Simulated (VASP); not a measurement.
## Hf2Zr5B: single point with PBE

Hf2Zr5B:

```
CELL_PARAMETERS angstrom
0.00000 4.93797 4.93797
4.93797 0.00000 4.93797
4.93797 4.93797 0.00000
ATOMIC_POSITIONS crystal
Zr 0.13196 0.13196 0.13196
Zr 0.13196 0.13196 0.60413
Zr 0.13196 0.60413 0.13196
Zr 0.60413 0.13196 0.13196
Zr 0.00000 0.00000 0.00000
Hf 0.75000 0.75000 0.75000
Hf 0.50000 0.50000 0.50000
B 0.25000 0.25000 0.25000
```

The cell was generated, and may not be a known phase.

```
Program             : VASP 6.6.1
Task                : single point
Functional          : PBE
Potentials or basis : VASP PAW PBE potentials, release 64 (Zr_sv, Hf_pv, B)
Cutoff              : 500 eV
k mesh              : 4 × 4 × 4
Occupations         : gaussian, width 0.2 eV
Spin                : no spin polarisation
```

The pressure is 0.7 GPa, the largest force is 0.137 eV/Å and the band gap on the k mesh is zero (an odd number of electrons rules out a gap without spin polarisation).

Forces in eV/Å, atoms in the order of the input:
```
Zr   0.079  0.079  0.079
Zr  -0.079 -0.079  0.079
Zr  -0.079  0.079 -0.079
Zr   0.079 -0.079 -0.079
Zr   0.000  0.000  0.000
Hf   0.000  0.000  0.000
Hf   0.000  0.000  0.000
B    0.000  0.000  0.000
```

Levels at points of the mesh, in eV from the Fermi level:
```tsv
k point	band 38	band 39	band 40	band 41	band 42	band 43	band 44	band 45
(0.00, 0.00, 0.00)	-1.07	-1.07	-0.18	-0.18	0.13	0.13	0.13	0.20
(0.50, 0.00, 0.00)	-0.53	-0.53	-0.29	-0.29	0.34	0.34	0.54	0.74
(0.50, 0.50, 0.00)	-0.62	-0.53	-0.28	-0.28	-0.12	0.10	0.10	0.40
```

Run time: 6.6 min on 1 thread of Intel(R) Xeon(R) Processor (Emerald Rapids), with other jobs on the host, peak memory 0.44 GiB.

Caveat: spin-orbit coupling is left out, which moves the levels of the heavy elements.
